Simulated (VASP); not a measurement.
# Al2Au: single point with r2SCAN

Al2Au:

```xyz
3
Lattice="0.0000 3.0051 3.0051 3.0051 0.0000 3.0051 3.0051 3.0051 0.0000" Properties=species:S:1:pos:R:3 pbc="T T T"
Al    1.5025    1.5025    1.5025
Al    4.5076    4.5076    4.5076
Au    0.0000    0.0000    0.0000
```

| Item | Value |
| --- | --- |
| Program | VASP 6.6.1 |
| Task | single point |
| Functional | r2SCAN |
| Potentials or basis | VASP PAW PBE potentials, release 64 (Al, Au) |
| Cutoff | 550 eV |
| k mesh | 12 × 12 × 12 |
| Occupations | gaussian, width 0.1 eV |
| Spin | no spin polarisation |
| Dipole correction | no |
| Further INCAR settings | ALGO = Normal; EDIFF = 1e-06; NBANDS = 16 |

- Pressure: -0.3 GPa
- Band gap on the k mesh: zero (an odd number of electrons rules out a gap without spin polarisation)

Levels at points of the mesh, in eV from the Fermi level:
```csv
k point,band 5,band 6,band 7,band 8,band 9,band 10,band 11,band 12,band 13,band 14
"(0.00, 0.00, 0.00)",-5.93,-5.93,2.85,3.04,3.04,3.04,4.15,4.15,4.15,6.25
"(0.50, 0.00, 0.00)",-5.79,-5.79,-5.73,0.33,0.33,3.79,4.02,4.08,4.08,9.34
"(0.50, 0.50, 0.00)",-6.06,-5.60,-5.30,-2.25,-2.25,1.54,2.36,8.00,10.59,10.59
```

Wall time 9.9 min on 1 thread of AMD EPYC 7R13, with other jobs on the host, peak memory 0.23 GiB.

Caveat: the PAW data sets were made with another functional, which shifts forces and pressure a little; spin-orbit coupling is left out, which moves the levels of the heavy elements.
